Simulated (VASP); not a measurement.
A run of VASP 6.6.1:

Contents of INCAR:

```
SYSTEM = Al
PREC = Accurate
ENCUT = 500
EDIFF = 1E-7
ISMEAR = -1
SIGMA = 0.05
LREAL = .FALSE.
LASPH = .TRUE.
NELM = 120
ALGO = Normal
ISIF = 3
LWAVE = .FALSE.
LCHARG = .FALSE.
GGA = PE
IBRION = 2
NSW = 60
EDIFFG = -0.01
GGA_COMPAT = .FALSE.
NELMIN = 4
```

File KPOINTS:

```
Automatic mesh
0
G
  9 9 9
  0 0 0
```

The input POSCAR:

```
Al
1.0
    0.0000000000      2.0248050000      2.0248050000
    2.0248050000      0.0000000000      2.0248050000
    2.0248050000      2.0248050000      0.0000000000
Al
1
Direct
    0.0000000000      0.0000000000      0.0000000000
```

Potentials or basis: VASP PAW PBE potentials, release 64 (Al).

The run is started by

```bash
$ cat potpaw_PBE.64/Al/POTCAR > POTCAR
$ mpirun -np 1 vasp_std > vasp.out
```

Hardware: 1 thread of Intel Xeon 8481C, on a shared host.

**Question.** How long does it take, and how much memory?

**Answer.** Run time: 5.1 s on 1 thread of Intel Xeon 8481C, on a shared host, peak memory 0.13 GiB. Counts: scf iterations 15, k points 35, ion steps 2.
